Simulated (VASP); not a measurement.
# SiO2 in VASP: further runs, part 2 of 2

VASP 6.6.1. Earlier steps stand in the parts before.

### 3 Relaxation of cell and atoms, LDA

This run uses another cell than the first one, of 9.68 Å³/atom, 1.265 times its volume.

Contents of INCAR:

```
SYSTEM = SiO2
PREC     = Accurate       ! precision mode
ENCUT    = 600            ! plane-wave cutoff, eV
EDIFF    = 1E-6           ! SCF threshold, eV
ISMEAR   = 0              ! smearing method
SIGMA    = 0.1            ! smearing width, eV
LREAL    = .FALSE.        ! projectors in reciprocal space
LASPH    = .TRUE.         ! aspherical terms in the spheres
NELM     = 80             ! most SCF steps
ALGO     = Normal         ! electronic algorithm
ISIF     = 3              ! what is computed and relaxed
LWAVE    = .FALSE.        ! write WAVECAR
LCHARG   = .FALSE.        ! write CHGCAR
GGA      = CA             ! functional
IBRION   = 2              ! ionic algorithm
NSW      = 80             ! ionic steps
EDIFFG   = -0.05          ! ionic threshold
```

Contents of KPOINTS:

```
Automatic mesh
0
G
  4 4 6
  0 0 0
```

Contents of POSCAR:

```
SiO2
1.0
    4.4130595769      0.0000000000      0.0000000000
    0.0000000000      4.4158403681      0.0000000000
    0.0000000000      0.0000000000      2.9817700059
Si O
2 4
Direct
    0.5000000000      0.5000000000      0.5000000000
    0.0000000000      0.0000000000      0.0000000000
    0.3055669690      0.3065721193      0.0000000000
    0.8055669690      0.1934278807      0.5000000000
    0.1944330310      0.8065721193      0.5000000000
    0.6944330310      0.6934278807      0.0000000000
```

Potentials or basis: VASP PAW LDA potentials, release 64 (Si, O).

Started as:

```bash
$ cat potpaw_LDA.64/Si/POTCAR potpaw_LDA.64/O/POTCAR > POTCAR
$ mpirun -np 1 vasp_std > vasp.out
```

OUTCAR:

```text
SYSTEM = SiO2
   PREC = Accurate
   ENCUT = 600
   EDIFF = 1E-6
   ISMEAR = 0
   LREAL = .FALSE.
   LASPH = .TRUE.
   NELM = 80
   ISIF = 3
   GGA = CA
   IBRION = 2
   NSW = 80
   EDIFFG = -0.05

 ion  position               nearest neighbor table
   1  0.500  0.500  0.500-   4 1.91   5 1.91   3 1.92   6 1.92   3 1.92   6 1.92
   2  0.000  0.000  0.000-   3 1.91   6 1.91   5 1.92   4 1.92   4 1.92   5 1.92
   3  0.306  0.307  0.000-   2 1.91   1 1.92   1 1.92
   4  0.806  0.193  0.500-   1 1.91   2 1.92   2 1.92
   5  0.194  0.807  0.500-   1 1.91   2 1.92   2 1.92
   6  0.694  0.693  0.000-   2 1.91   1 1.92   1 1.92

  LATTYP: Found a simple orthorhombic cell.
 ALAT       =     2.9817700059
 B/A-ratio  =     1.4800134042
 C/A-ratio  =     1.4809460017

  Lattice vectors:

 A1 = (   0.0000000000,   0.0000000000,   2.9817700059)
 A2 = (   4.4130595769,   0.0000000000,   0.0000000000)
 A3 = (   0.0000000000,   4.4158403681,   0.0000000000)

Analysis of symmetry for initial positions (statically):
=====================================================================
 Subroutine PRICEL returns:
 Original cell was already a primitive cell.

 Routine SETGRP: Setting up the symmetry group for a
 simple orthorhombic supercell.

 Subroutine GETGRP returns: Found  8 space group operations
 (whereof  4 operations were pure point group operations)
 out of a pool of  8 trial point group operations.

The static configuration has the point symmetry C_2h.
 The point group associated with its full space group is D_2h.

Analysis of symmetry for dynamics (positions and initial velocities):
=====================================================================
 Subroutine PRICEL returns:
 Original cell was already a primitive cell.

 Routine SETGRP: Setting up the symmetry group for a
 simple orthorhombic supercell.

 Subroutine GETGRP returns: Found  8 space group operations
 (whereof  4 operations were pure point group operations)
 out of a pool of  8 trial point group operations.

The dynamic configuration has the point symmetry C_2h.
 The point group associated with its full space group is D_2h.

[... 132 lines left out ...]
   LHFCALC =     F    Hartree Fock is set to
   AEXX    =    0.0000 exact exchange contribution
   IVDW    =     0    specifies the selected vdW correction
   LEPSILON=     F    determine dielectric tensor
   LRPA    =     F    only Hartree local field effects (RPA)
 conjugate gradient relaxation of ions
 non-spin polarized calculation
 Gauss-broadening in eV      SIGMA  =   0.10
  energy-cutoff  :      600.00
  volume of cell :       58.11
 maximum number of plane-waves:      1992
 NGX is ok and might be reduce to    36
   NGX = 17   NGY = 17   NGZ = 11

--------------------------------------- Ionic step        1  -------------------------------------------

 number of electron      31.9999975 magnetization

 Free energy of the ion-electron system (eV)
  ---------------------------------------------------
  ext. energy  EPLUGINS =         0.00000000
  ---------------------------------------------------
  free energy    TOTEN  =       -49.60813110 eV

  energy without entropy =      -49.60813110  energy(sigma->0) =      -49.60813110

------------------------ aborting loop because EDIFF is reached ----------------------------------------

  FORCE on cell =-STRESS in cart. coord.  units (eV):
  Direction    XX          YY          ZZ          XY          YZ          ZX
  --------------------------------------------------------------------------------------
  -------------------------------------------------------------------------------------
  Total      -14.7704582    -14.7717724    -23.3490147     -0.0000000      0.0000000      0.0000000
  in kB     -407.2651545   -407.3013908   -643.8012911     -0.0000000      0.0000000      0.0000000
  external PRESSURE =    -486.1226121 kB  Pullay stress =       0.0000000 kB
[... 27 lines left out ...]
--------------------------------------- Ionic step        2  -------------------------------------------

 number of electron      32.0000002 magnetization

 E-fermi :  12.1156     XC(G=0): -13.9773

 val. band max:       11.6596662163   @ k =   0.0000   0.0000   0.0000
 cond. band min:      19.2254235097   @ k =   0.0000   0.0000   0.0000
 fundamental gap:      7.5657572933
 Fermi energy:        12.1155928631

 k-point     1 :       0.0000    0.0000    0.0000
  band No.  band energies     occupation
      1     -13.5588      2.00000
      2      -8.5106      2.00000
      3      -8.4315      2.00000
      4      -8.4302      2.00000
      5      -0.4282      2.00000
      6       3.0732      2.00000
[... 742 lines left out ...]
--------------------------------------- Ionic step        7  -------------------------------------------

 number of electron      31.9999995 magnetization

 Free energy of the ion-electron system (eV)
  ---------------------------------------------------
  ext. energy  EPLUGINS =         0.00000000
  ---------------------------------------------------
  free energy    TOTEN  =       -52.03726529 eV

  energy without entropy =      -52.03726529  energy(sigma->0) =      -52.03726529

 E-fermi :   8.8012     XC(G=0): -12.8054

 val. band max:        8.3034452773   @ k =   0.0000   0.0000   0.0000
 cond. band min:      14.1007709019   @ k =   0.0000   0.0000   0.0000
 fundamental gap:      5.7973256245
 Fermi energy:         8.8011630054

 k-point     1 :       0.0000    0.0000    0.0000
  band No.  band energies     occupation
      1     -14.2527      2.00000
      2     -10.4327      2.00000
      3     -10.4318      2.00000
      4     -10.1348      2.00000
      5      -2.7508      2.00000
      6       1.7061      2.00000
[... 576 lines left out ...]
  FREE ENERGIE OF THE ION-ELECTRON SYSTEM (eV)
  ---------------------------------------------------
  free  energy   TOTEN  =       -52.0372652869 eV

  energy  without entropy=      -52.0372652869  energy(sigma->0) =      -52.03726529

 reached required accuracy - stopping structural energy minimisation
```

OSZICAR:

```text
N       E                     dE             d eps       ncg     rms          rms(c)
DAV:   1     0.169742504216E+03    0.16974E+03   -0.18858E+04  1448   0.168E+03
DAV:   2    -0.451706861776E+02   -0.21491E+03   -0.20640E+03  1932   0.325E+02
DAV:   3    -0.541644881319E+02   -0.89938E+01   -0.89429E+01  1728   0.707E+01
DAV:   4    -0.542558034972E+02   -0.91315E-01   -0.91172E-01  1692   0.798E+00
[... 58 lines left out ...]
DAV:   2    -0.520381789721E+02   -0.93609E-03   -0.27975E-02  1680   0.133E+00    0.213E-01
DAV:   3    -0.520373431610E+02    0.83581E-03   -0.69354E-04  1656   0.268E-01    0.696E-02
DAV:   4    -0.520372669916E+02    0.76169E-04   -0.27844E-04  1684   0.143E-01    0.133E-02
DAV:   5    -0.520372660060E+02    0.98567E-06   -0.31029E-05  1636   0.500E-02    0.510E-03
DAV:   6    -0.520372652869E+02    0.71910E-06   -0.22432E-06  1012   0.155E-02
   7 F= -.52037265E+02 E0= -.52037265E+02  d E =-.205965E-01
```

CONTCAR:

```text
SiO2
   1.00000000000000
     4.1480998563177929    0.0000000000000000    0.0000000000000000
    -0.0000000000000000    4.1507390740100361    0.0000000000000000
     0.0000000000000000    0.0000000000000000    2.6679716263945559
  Si              O
     2     4
Direct
     0.5000000000000000    0.5000000000000000    0.5000000000000000
     0.0000000000000000    0.0000000000000000    0.0000000000000000
     0.3047761960844328    0.3056425130632270    0.0000000000000000
     0.8047761960844327    0.1943574869367730    0.5000000000000000
     0.1952238039155672    0.8056425130632270    0.5000000000000000
     0.6952238039155673    0.6943574869367730    0.0000000000000000

  0.00000000E+00  0.00000000E+00  0.00000000E+00
  0.00000000E+00  0.00000000E+00  0.00000000E+00
  0.00000000E+00  0.00000000E+00  0.00000000E+00
  0.00000000E+00  0.00000000E+00  0.00000000E+00
  0.00000000E+00  0.00000000E+00  0.00000000E+00
  0.00000000E+00  0.00000000E+00  0.00000000E+00
```

It took 98 s on 1 thread of AMD EPYC 9R45 (Zen 5), shared host; peak memory 0.15 GiB.

What came out:

```yaml
Free_energy: -52.0373 eV
Relaxed_volume: 7.66 Å³/atom
Relaxed_cell: a = 4.148 Å, b = 4.151 Å, c = 2.668 Å, α = 90.00°, β = 90.00°, γ = 90.00°
Space_group_after_relaxing_to_0.05_Å: P4_2/mnm (No. 136)
Energy_gained_by_relaxing: 404.9 meV/atom
Ionic_steps: 7
Pressure_after_relaxing: 0.3 GPa
Largest_force_after_relaxing: 0.018 eV/Å
Band_gap_on_the_k_mesh: 5.80 eV, direct
```

Forces in eV/Å, atoms in the order of the input:
```
Si   0.000  0.000  0.000
Si   0.000  0.000  0.000
O    0.016  0.009  0.000
O    0.016 -0.009  0.000
O   -0.016  0.009  0.000
O   -0.016 -0.009  0.000
```

Step by step:
| step | energy change (eV) | largest force (eV/Å) | pressure (GPa) | volume (Å³) |
| --- | --- | --- | --- | --- |
| 1 | 0.0000 | 0.4368 | -48.61 | 58.11 |
| 2 | 0.9422 | 3.5733 | 130.41 | 36.65 |
| 3 | -2.4008 | 0.4155 | -3.69 | 46.60 |
| 4 | -2.4080 | 0.4815 | -0.72 | 46.19 |
| 5 | -2.4085 | 0.5189 | 0.97 | 45.97 |
| 6 | -2.4223 | 0.3118 | 0.04 | 45.92 |
| 7 | -2.4291 | 0.0181 | 0.35 | 45.94 |

Final structure:
```cif
data_structure
_symmetry_space_group_name_H-M 'P 1'
_symmetry_Int_Tables_number 1
_cell_length_a 4.1481
_cell_length_b 4.1507
_cell_length_c 2.6680
_cell_angle_alpha 90.000
_cell_angle_beta 90.000
_cell_angle_gamma 90.000
_cell_volume 45.94
loop_
_atom_site_label
_atom_site_type_symbol
_atom_site_fract_x
_atom_site_fract_y
_atom_site_fract_z
_atom_site_occupancy
Si1 Si 0.50000 0.50000 0.50000 1
Si2 Si 0.00000 0.00000 0.00000 1
O1 O 0.30478 0.30564 0.00000 1
O2 O 0.80478 0.19436 0.50000 1
O3 O 0.19522 0.80564 0.50000 1
O4 O 0.69522 0.69436 0.00000 1
```

Levels at points of the mesh, in eV from the valence-band top:
```csv
k point,band 14,band 15,band 16,band 17,band 18,band 19
"(0.00, 0.00, 0.00)",-0.91,-0.91,0.00,5.80,6.39,8.31
"(0.50, 0.00, 0.00)",-2.77,-1.08,-1.08,7.71,7.71,8.88
"(0.00, 0.50, 0.00)",-2.77,-1.09,-1.09,7.72,7.72,8.88
"(0.50, 0.50, 0.00)",-2.80,-2.35,-2.35,7.38,7.38,9.91
"(0.00, 0.00, 0.50)",-3.27,-2.76,-2.76,9.07,9.07,12.49
"(0.50, 0.00, 0.50)",-2.35,-1.82,-1.82,8.72,8.72,9.91
"(0.00, 0.50, 0.50)",-2.34,-1.84,-1.84,8.70,8.70,9.90
"(0.50, 0.50, 0.50)",-1.79,-1.61,-1.61,7.16,7.16,10.90
```

Caveat: the volume moved by over 15 % at a fixed basis, so the end points are rough; the relaxation stopped at a loose force limit of 0.05 eV/Å, so its end isn't a converged minimum.
